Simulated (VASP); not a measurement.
# FrCl (Pm-3m) in VASP: further runs

Runs on FrCl. Level: PBE. Tasks: single point.

Everything below comes from runs of VASP 6.6.1. Logs are shortened: lines on timing, memory, paths and dates and some standing lists are left out, and cuts for length are marked.

**1. The cell of the first run**

The structure is cubic, space group Pm-3m (No. 221). The conventional cell has a = 4.293 Å, b = 4.293 Å, c = 4.293 Å, α = 90.00°, β = 90.00°, γ = 90.00°. Fr (site symmetry m-3m) has 8 Cl at 3.72 Å and 6 Fr at 4.29 Å within 4.9 Å. Within 4.9 Å of Cl (site symmetry m-3m) lie 8 Fr at 3.72 Å and 6 Cl at 4.29 Å.

**2. Single point, PBE**

INCAR reads:

```
SYSTEM = FrCl
  PREC = Accurate
  ENCUT = 500
  EDIFF = 1E-6
  ISMEAR = 0
  SIGMA = 0.05
  LREAL = .FALSE.
  LASPH = .TRUE.
  NELM = 120
  ALGO = Normal
  ISIF = 2
  LWAVE = .FALSE.
  LCHARG = .FALSE.
  GGA = PE
  NBANDS = 15
  GGA_COMPAT = .FALSE.
```

KPOINTS reads:

```
Automatic mesh
0
G
  6 6 6
  0 0 0
```

POSCAR reads:

```
FrCl
1.0
    4.2930525425      0.0000000000      0.0000000000
    0.0000000000      4.2930525425      0.0000000000
    0.0000000000      0.0000000000      4.2930525425
Fr Cl
1 1
Direct
    0.0000000000      0.0000000000      0.0000000000
    0.5000000000      0.5000000000      0.5000000000
```

Potentials or basis: VASP PAW PBE potentials, release 64 (Fr_sv, Cl).

The run is started by

```
$ cat potpaw_PBE.64/Fr_sv/POTCAR potpaw_PBE.64/Cl/POTCAR > POTCAR
$ mpirun -np 1 vasp_std > vasp.out
```

OUTCAR:

```text
SYSTEM = FrCl
   PREC = Accurate
   ENCUT = 500
   EDIFF = 1E-6
   ISMEAR = 0
   LREAL = .FALSE.
   LASPH = .TRUE.
   NELM = 120
   ISIF = 2
   GGA = PE

 ion  position               nearest neighbor table
   1  0.000  0.000  0.000-
   2  0.500  0.500  0.500-

  LATTYP: Found a simple cubic cell.
 ALAT       =     4.2930525425

  Lattice vectors:

 A1 = (   4.2930525425,   0.0000000000,   0.0000000000)
 A2 = (   0.0000000000,   4.2930525425,   0.0000000000)
 A3 = (   0.0000000000,   0.0000000000,   4.2930525425)

Analysis of symmetry for initial positions (statically):
=====================================================================
 Subroutine PRICEL returns:
 Original cell was already a primitive cell.

 Routine SETGRP: Setting up the symmetry group for a
 simple cubic supercell.

 Subroutine GETGRP returns: Found 48 space group operations
 (whereof 48 operations were pure point group operations)
 out of a pool of 48 trial point group operations.

The static configuration has the point symmetry O_h .

Analysis of symmetry for dynamics (positions and initial velocities):
=====================================================================
 Subroutine PRICEL returns:
 Original cell was already a primitive cell.

 Routine SETGRP: Setting up the symmetry group for a
 simple cubic supercell.

 Subroutine GETGRP returns: Found 48 space group operations
 (whereof 48 operations were pure point group operations)
 out of a pool of 48 trial point group operations.

The dynamic configuration has the point symmetry O_h .

 Subroutine INISYM returns: Found 48 space group operations
 (whereof 48 operations are pure point group operations),
 and found     1 'primitive' translations

----------------------------------------------------------------------------------------

                                     Primitive cell

  volume of cell :      79.1222

  direct lattice vectors                    reciprocal lattice vectors
     4.293052542  0.000000000  0.000000000     0.232934489  0.000000000  0.000000000
     0.000000000  4.293052542  0.000000000     0.000000000  0.232934489  0.000000000
     0.000000000  0.000000000  4.293052542     0.000000000  0.000000000  0.232934489

  length of vectors
     4.293052542  4.293052542  4.293052542     0.232934489  0.232934489  0.232934489

  position of ions in fractional coordinates (direct lattice)
     0.000000000  0.000000000  0.000000000
     0.500000000  0.500000000  0.500000000

[... 76 lines left out ...]
   NFREE  =      0    steps in history (QN), initial steepest desc. (CG)
   ISIF   =      2    stress and relaxation
   ISYM   =      2    0-nonsym 1-usesym 2-fastsym
   POTIM  = 0.5000    time-step for ionic-motion
   TEBEG  =    0.0;   TEEND  =   0.0 temperature during run
   PSTRESS=    0.0 pullay stress
   NELECT =      16.0000    total number of electrons
   NUPDOWN=      -1.0000    fix difference up-down
   EMIN   =  10.00;   EMAX   =-10.00  energy-range for DOS
[... 5 lines left out ...]
     AMIX     =   0.40;   BMIX     =  1.00
     AMIX_MAG =   1.60;   BMIX_MAG =  1.00
  volume/ion in A,a.u.               =      39.56       266.97
  Fermi-wavevector in a.u.,A,eV,Ry     =   0.960908  1.815853 12.562869  0.923345
  Thomas-Fermi vector in A             =   2.090234
   LORBIT       =      0    0 simple, 1 ext, 2 COOP (PROOUT), +10 PAW based schemes
   GGA     = PE    functional components
   LHFCALC =     F    Hartree Fock is set to
   AEXX    =    0.0000 exact exchange contribution
   IVDW    =     0    specifies the selected vdW correction
   LEPSILON=     F    determine dielectric tensor
   LRPA    =     F    only Hartree local field effects (RPA)
 non-spin polarized calculation
 Gauss-broadening in eV      SIGMA  =   0.05
  energy-cutoff  :      500.00
  volume of cell :       79.12
 maximum number of plane-waves:      2040
 NGX is ok and might be reduce to    32
   NGX = 15   NGY = 15   NGZ = 15

 number of electron      16.0000001 magnetization

 Free energy of the ion-electron system (eV)
  ---------------------------------------------------
  ext. energy  EPLUGINS =         0.00000000
  ---------------------------------------------------
  free energy    TOTEN  =        -6.27701120 eV

  energy without entropy =       -6.27701120  energy(sigma->0) =       -6.27701120

 E-fermi :  -0.0914     XC(G=0):  -8.0009

 val. band max:       -0.3908674909   @ k =   0.0000   0.0000   0.0000
 cond. band min:       3.9500721850   @ k =   0.0000   0.0000   0.0000
 fundamental gap:      4.3409396759
 Fermi energy:        -0.0913856147

 k-point     1 :       0.0000    0.0000    0.0000
  band No.  band energies     occupation
      1     -21.8355      2.00000
      2     -12.4967      2.00000
      3      -5.3263      2.00000
      4      -5.3263      2.00000
      5      -5.3263      2.00000
      6      -0.3909      2.00000
      7      -0.3909      2.00000
      8      -0.3909      2.00000
      9       3.9501      0.00000
     10       5.1368      0.00000
     11       5.1368      0.00000
     12       9.9557      0.00000
     13       9.9557      0.00000
     14       9.9557      0.00000
[... 329 lines left out ...]
      2     -12.3638      2.00000
      3      -5.8880      2.00000
      4      -5.8880      2.00000
      5      -5.8880      2.00000
      6      -1.3143      2.00000
      7      -1.3143      2.00000
      8      -1.3143      2.00000
      9       7.9125      0.00000
     10       7.9125      0.00000
     11       7.9125      0.00000
     12      10.0216      0.00000
     13      10.0216      0.00000
     14      10.0216      0.00000
     15      12.1349      0.00000

------------------------ aborting loop because EDIFF is reached ----------------------------------------

  FORCE on cell =-STRESS in cart. coord.  units (eV):
  Direction    XX          YY          ZZ          XY          YZ          ZX
  --------------------------------------------------------------------------------------
  -------------------------------------------------------------------------------------
  Total       -0.0147267     -0.0147267     -0.0147267      0.0000000     -0.0000000     -0.0000000
  in kB       -0.2982070     -0.2982070     -0.2982070      0.0000000     -0.0000000     -0.0000000
  external PRESSURE =      -0.2982070 kB  Pullay stress =       0.0000000 kB

 VOLUME and BASIS-vectors are now :
 -----------------------------------------------------------------------------
  energy-cutoff  :      500.00
  volume of cell :       79.12
      direct lattice vectors                 reciprocal lattice vectors
     4.293052542  0.000000000  0.000000000     0.232934489  0.000000000  0.000000000
     0.000000000  4.293052542  0.000000000     0.000000000  0.232934489  0.000000000
     0.000000000  0.000000000  4.293052542     0.000000000  0.000000000  0.232934489

 POSITION                                       TOTAL-FORCE (eV/Angst)
 -----------------------------------------------------------------------------------
      0.00000      0.00000      0.00000         0.000000      0.000000      0.000000
      2.14653      2.14653      2.14653         0.000000      0.000000      0.000000
 -----------------------------------------------------------------------------------
    total drift:                                0.000000      0.000000     -0.000000

  FREE ENERGIE OF THE ION-ELECTRON SYSTEM (eV)
  ---------------------------------------------------
  free  energy   TOTEN  =        -6.2770112015 eV

  energy  without entropy=       -6.2770112015  energy(sigma->0) =       -6.27701120
```

OSZICAR:

```text
N       E                     dE             d eps       ncg     rms          rms(c)
DAV:   1     0.964161259562E+02    0.96416E+02   -0.59496E+03   600   0.863E+02
DAV:   2     0.129673025787E+01   -0.95119E+02   -0.86870E+02   919   0.158E+02
DAV:   3    -0.662540909589E+01   -0.79221E+01   -0.78784E+01   838   0.529E+01
DAV:   4    -0.676426773277E+01   -0.13886E+00   -0.13882E+00   974   0.713E+00
DAV:   5    -0.676737865450E+01   -0.31109E-02   -0.31109E-02   923   0.875E-01    0.299E+00
DAV:   6    -0.632918253542E+01    0.43820E+00   -0.50388E-01   733   0.407E+00    0.177E+00
DAV:   7    -0.627586389550E+01    0.53319E-01   -0.18502E-01   796   0.221E+00    0.137E+00
DAV:   8    -0.627589892124E+01   -0.35026E-04   -0.18633E-02   779   0.766E-01    0.398E-01
DAV:   9    -0.627658851841E+01   -0.68960E-03   -0.28846E-03   803   0.394E-01    0.150E-01
DAV:  10    -0.627690191029E+01   -0.31339E-03   -0.48159E-04   893   0.124E-01    0.760E-02
DAV:  11    -0.627700914320E+01   -0.10723E-03   -0.13965E-04   719   0.863E-02    0.411E-02
DAV:  12    -0.627701109549E+01   -0.19523E-05   -0.47546E-06  1042   0.136E-02    0.108E-02
DAV:  13    -0.627701120151E+01   -0.10603E-06   -0.72933E-07   601   0.612E-03
   1 F= -.62770112E+01 E0= -.62770112E+01  d E =-.102901E-18
```

Wall time 23 s (1 thread of Intel Xeon 8259CL, shared host); peak memory 0.19 GiB.

What came out:

```yaml
Free_energy: -6.2770 eV
Pressure: 0.0 GPa
Band_gap_on_the_k_mesh: 4.34 eV
```

Levels at points of the mesh, in eV from the valence-band top:
```csv
k point,band 5,band 6,band 7,band 8,band 9,band 10,band 11,band 12
"(0.00, 0.00, 0.00)",-4.94,0.00,0.00,0.00,4.34,5.53,5.53,10.35
"(0.50, 0.00, 0.00)",-4.78,-1.07,-0.22,-0.22,6.54,6.88,8.63,8.71
"(0.50, 0.50, 0.00)",-4.68,-0.30,-0.30,-0.10,5.69,5.98,8.16,8.16
"(0.50, 0.50, 0.50)",-5.50,-0.92,-0.92,-0.92,8.30,8.30,8.30,10.41
```

Caveat: spin-orbit coupling is left out, which moves the levels of the heavy elements.

**3. Single point, PBE**

INCAR reads:

```
ALGO     = Normal         # electronic algorithm
EDIFF    = 1E-6           # SCF threshold, eV
ENCUT    = 500            # plane-wave cutoff, eV
GGA      = PE             # functional
GGA_COMPAT= False        
ISIF     = 2              # what is computed and relaxed
ISMEAR   = 0              # smearing method
LASPH    = True           # aspherical terms in the spheres
LCHARG   = False          # write CHGCAR
LREAL    = False          # projectors in reciprocal space
LWAVE    = False          # write WAVECAR
NBANDS   = 15             # bands
NELM     = 120            # most SCF steps
PREC     = Accurate       # precision mode
SIGMA    = 0.05           # smearing width, eV
```

KPOINTS reads:

```
k-points
0
Gamma
  6 6 6
```

POSCAR is that of step 2.

Potentials or basis: VASP PAW PBE potentials, release 64 (Fr_sv, Cl).

The run is started by

```
$ cat potpaw_PBE.64/Fr_sv/POTCAR potpaw_PBE.64/Cl/POTCAR > POTCAR
$ mpirun -np 1 vasp_std > vasp.out
```

It took 23 s on 1 thread of Intel Xeon 8259CL, shared host; peak memory 0.19 GiB.

Results (log left out):

| Item | Value |
| --- | --- |
| Free energy | -6.2770 eV |
| Pressure | 0.0 GPa |
| Band gap on the k mesh | 4.34 eV |

Levels at points of the mesh, in eV from the valence-band top:
| k point | band 4 | band 5 | band 6 | band 7 | band 8 | band 9 | band 10 | band 11 | band 12 | band 13 |
| --- | --- | --- | --- | --- | --- | --- | --- | --- | --- | --- |
| (0.00, 0.00, 0.00) | -4.94 | -4.94 | 0.00 | 0.00 | 0.00 | 4.34 | 5.53 | 5.53 | 10.35 | 10.35 |
| (0.50, 0.00, 0.00) | -4.78 | -4.78 | -1.07 | -0.22 | -0.22 | 6.54 | 6.88 | 8.63 | 8.71 | 9.62 |
| (0.50, 0.50, 0.00) | -5.75 | -4.68 | -0.30 | -0.30 | -0.10 | 5.69 | 5.98 | 8.16 | 8.16 | 11.23 |
| (0.50, 0.50, 0.50) | -5.50 | -5.50 | -0.92 | -0.92 | -0.92 | 8.30 | 8.30 | 8.30 | 10.41 | 10.41 |

Caveat: spin-orbit coupling is left out, which moves the levels of the heavy elements.
